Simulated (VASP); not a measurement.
# Bi in VASP: single point with PBE

Aim: the single point of Bi with PBE.

Program: VASP 6.6.1. These are calculated values, not measurements. Logs are shortened: lines on timing, memory, paths and dates and some standing lists are left out, and cuts for length are marked.

### Step 1. The cell of the first run

The cell holds a sublattice, 3 atoms: a = 5.590 Å, b = 5.590 Å, c = 5.590 Å, α = 60.00°, β = 60.00°, γ = 60.00°.

### Step 2. Single point, PBE

INCAR

```
SYSTEM = Bi
PREC     = Accurate       ! precision mode
ENCUT    = 400            ! plane-wave cutoff, eV
EDIFF    = 1E-6           ! SCF threshold, eV
ISMEAR   = 0              ! smearing method
SIGMA    = 0.1            ! smearing width, eV
LREAL    = .FALSE.        ! projectors in reciprocal space
LASPH    = .TRUE.         ! aspherical terms in the spheres
NELM     = 120            ! most SCF steps
ALGO     = Normal         ! electronic algorithm
ISIF     = 2              ! what is computed and relaxed
LWAVE    = .FALSE.        ! write WAVECAR
LCHARG   = .TRUE.         ! write CHGCAR
GGA      = PE             ! functional
LELF     = .TRUE.         ! ELF
LVHAR    = .TRUE.       
NBANDS   = 30             ! bands
GGA_COMPAT= .FALSE.
```

KPOINTS

```
Automatic mesh
0
G
  8 8 8
  0 0 0
```

POSCAR

```
Bi
1.0
    0.0000000000      3.9524930000      3.9524930000
    3.9524930000      0.0000000000      3.9524930000
    3.9524930000      3.9524930000      0.0000000000
Bi
3
Direct
    0.2500000000      0.2500000000      0.2500000000
    0.7500000000      0.7500000000      0.7500000000
    0.5000000000      0.5000000000      0.5000000000
```

Potentials or basis: VASP PAW PBE potentials, release 64 (Bi_d).

Launch:

```sh
> cat potpaw_PBE.64/Bi_d/POTCAR > POTCAR
> mpirun -np 1 vasp_std > vasp.out
```

OUTCAR:

```text
SYSTEM = Bi
   PREC = Accurate
   ENCUT = 400
   EDIFF = 1E-6
   ISMEAR = 0
   LREAL = .FALSE.
   LASPH = .TRUE.
   NELM = 120
   ISIF = 2
   GGA = PE

 ion  position               nearest neighbor table
   1  0.250  0.250  0.250-   3 3.42   3 3.42   3 3.42   3 3.42
   2  0.750  0.750  0.750-   3 3.42   3 3.42   3 3.42   3 3.42
   3  0.500  0.500  0.500-   1 3.42   1 3.42   1 3.42   2 3.42   2 3.42   2 3.42   2 3.42   1 3.42

  LATTYP: Found a face centered cubic cell.
 ALAT       =     7.9049860000

  Lattice vectors:

 A1 = (   0.0000000000,   3.9524930000,   3.9524930000)
 A2 = (   3.9524930000,   0.0000000000,   3.9524930000)
 A3 = (   3.9524930000,   3.9524930000,   0.0000000000)

Analysis of symmetry for initial positions (statically):
=====================================================================
 Subroutine PRICEL returns:
 Original cell was already a primitive cell.

 Routine SETGRP: Setting up the symmetry group for a
 face centered cubic supercell.

 Subroutine GETGRP returns: Found 48 space group operations
 (whereof 48 operations were pure point group operations)
 out of a pool of 48 trial point group operations.

The static configuration has the point symmetry O_h .

Analysis of symmetry for dynamics (positions and initial velocities):
=====================================================================
 Subroutine PRICEL returns:
 Original cell was already a primitive cell.

 Routine SETGRP: Setting up the symmetry group for a
 face centered cubic supercell.

 Subroutine GETGRP returns: Found 48 space group operations
 (whereof 48 operations were pure point group operations)
 out of a pool of 48 trial point group operations.

The dynamic configuration has the point symmetry O_h .

 Subroutine INISYM returns: Found 48 space group operations
 (whereof 48 operations are pure point group operations),
 and found     1 'primitive' translations

----------------------------------------------------------------------------------------

                                     Primitive cell

  volume of cell :     123.4933

  direct lattice vectors                    reciprocal lattice vectors
     0.000000000  3.952493000  3.952493000    -0.126502438  0.126502438  0.126502438
     3.952493000  0.000000000  3.952493000     0.126502438 -0.126502438  0.126502438
     3.952493000  3.952493000  0.000000000     0.126502438  0.126502438 -0.126502438

  length of vectors
     5.589669206  5.589669206  5.589669206     0.219108650  0.219108650  0.219108650

[... 82 lines left out ...]
   EDIFF  = 0.1E-05   stopping-criterion for ELM
   LREAL  =      F    real-space projection
   EDIFFG = 0.1E-04   stopping-criterion for IOM
   NSW    =      0    number of steps for IOM
   IBRION =     -1    ionic relax: 0-MD 1-quasi-New 2-CG
   NFREE  =      0    steps in history (QN), initial steepest desc. (CG)
   ISIF   =      2    stress and relaxation
   ISYM   =      2    0-nonsym 1-usesym 2-fastsym
   POTIM  = 0.5000    time-step for ionic-motion
   TEBEG  =    0.0;   TEEND  =   0.0 temperature during run
   PSTRESS=    0.0 pullay stress
   NELECT =      45.0000    total number of electrons
   NUPDOWN=      -1.0000    fix difference up-down
   EMIN   =  10.00;   EMAX   =-10.00  energy-range for DOS
   EFERMI =   0.00;   METHOD = LEGACY
   ISMEAR =     0;   SIGMA  =   0.10  broadening in eV -4-tet -1-fermi 0-gaus
   EFERMI_NEDOS =   21; number of points for ismear=-14 and -15
   IALGO  =     38    algorithm
   IMIX   =      4    mixing-type and parameters
     AMIX     =   0.40;   BMIX     =  1.00
     AMIX_MAG =   1.60;   BMIX_MAG =  1.00
  volume/ion in A,a.u.               =      41.16       277.79
  Fermi-wavevector in a.u.,A,eV,Ry     =   1.169314  2.209683 18.603188  1.367296
  Thomas-Fermi vector in A             =   2.305789
   LORBIT       =      0    0 simple, 1 ext, 2 COOP (PROOUT), +10 PAW based schemes
   GGA     = PE    functional components
   LHFCALC =     F    Hartree Fock is set to
   AEXX    =    0.0000 exact exchange contribution
   IVDW    =     0    specifies the selected vdW correction
   LEPSILON=     F    determine dielectric tensor
   LRPA    =     F    only Hartree local field effects (RPA)
 non-spin polarized calculation
 Gauss-broadening in eV      SIGMA  =   0.10
  energy-cutoff  :      400.00
  volume of cell :      123.49
 maximum number of plane-waves:      2272
   NGX = 19   NGY = 19   NGZ = 19

 number of electron      45.0000012 magnetization

 Free energy of the ion-electron system (eV)
  ---------------------------------------------------
  ext. energy  EPLUGINS =         0.00000000
  ---------------------------------------------------
  free energy    TOTEN  =       -10.87066845 eV

  energy without entropy =      -10.86108206  energy(sigma->0) =      -10.86587525

 E-fermi :   4.8233     XC(G=0):  -8.7960

 val. band max:        4.8073408966   @ k =   0.5000   0.2500   0.1250
 cond. band min:       4.8871057176   @ k =  -0.3750   0.2500   0.0000
 fundamental gap:      0.0797648211
 Fermi energy:         4.8232707910

 k-point     1 :       0.0000    0.0000    0.0000
  band No.  band energies     occupation
      1     -18.0412      2.00000
      2     -18.0412      2.00000
      3     -18.0412      2.00000
      4     -18.0271      2.00000
      5     -18.0271      2.00000
      6     -17.9461      2.00000
[... 781 lines left out ...]
     29      11.4443      0.00000
     30      12.3639      0.00000

 [... further k-points ...]

------------------------ aborting loop because EDIFF is reached ----------------------------------------

  FORCE on cell =-STRESS in cart. coord.  units (eV):
  Direction    XX          YY          ZZ          XY          YZ          ZX
  --------------------------------------------------------------------------------------
  -------------------------------------------------------------------------------------
  Total       -2.3507734     -2.3507734     -2.3507734      0.0000000     -0.0000000      0.0000000
  in kB      -30.4984680    -30.4984680    -30.4984680      0.0000000     -0.0000000      0.0000000
  external PRESSURE =     -30.4984680 kB  Pullay stress =       0.0000000 kB

 VOLUME and BASIS-vectors are now :
 -----------------------------------------------------------------------------
  energy-cutoff  :      400.00
  volume of cell :      123.49
      direct lattice vectors                 reciprocal lattice vectors
     0.000000000  3.952493000  3.952493000    -0.126502438  0.126502438  0.126502438
     3.952493000  0.000000000  3.952493000     0.126502438 -0.126502438  0.126502438
     3.952493000  3.952493000  0.000000000     0.126502438  0.126502438 -0.126502438

 POSITION                                       TOTAL-FORCE (eV/Angst)
 -----------------------------------------------------------------------------------
      1.97625      1.97625      1.97625        -0.000000      0.000000      0.000000
      5.92874      5.92874      5.92874        -0.000000     -0.000000     -0.000000
      3.95249      3.95249      3.95249         0.000000      0.000000     -0.000000
 -----------------------------------------------------------------------------------
    total drift:                                0.000000      0.000000      0.000000

  FREE ENERGIE OF THE ION-ELECTRON SYSTEM (eV)
  ---------------------------------------------------
  free  energy   TOTEN  =       -10.8706684471 eV

  energy  without entropy=      -10.8610820575  energy(sigma->0) =      -10.86587525
```

Run time: 24 s. Hardware: 1 thread of Intel Xeon 6975P-C (Granite Rapids), shared host; peak memory 0.22 GiB.

Results:

- Free energy: -10.8707 eV
- Pressure: -3.0 GPa

Caveat: spin-orbit coupling is left out, which moves the levels of the heavy elements.
